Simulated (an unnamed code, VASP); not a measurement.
Two plane-wave programs on TiSi

```
Ti Si
1.0
     3.79895    0.00000    0.00000
     0.00000    1.80670    2.13948
     0.00000   -1.80670    2.13948
Ti Si
1 1
Direct
  0.00603 0.01930 0.03184
  0.50367 0.54093 0.55326
```

Alike in both runs: task single point; functional LDA; k mesh 4 × 5 × 5; occupations fermi-dirac, width 0.1 eV; no spin polarisation.

|  | VASP | unnamed code |
| --- | --- | --- |
| version | VASP 6.6.1 | unnamed code |
| potentials or method | VASP PAW LDA potentials, release 64 (Ti_sv, Si) | plane waves, PAW |
| plane-wave cutoff (eV) | 500 | 420 |
| valence electrons in the cell | 16 | 16 |

```tsv
	VASP	unnamed code	unnamed code less VASP
gap on the k mesh at the Fermi level (eV)	none	none	-
rms of the force components (eV/Å)	0.047	0.047	-0.0006
```

LDA's correlation is that of Perdew and Zunger in VASP and of Perdew and Wang (1992) in the unnamed code. Atom by atom the forces differ by 0.001 eV/Å (rms over components). A gap of «none» marks a metal or a gap that the smearing closes.

The k mesh is coarse, so the values compare programs but aren't converged.
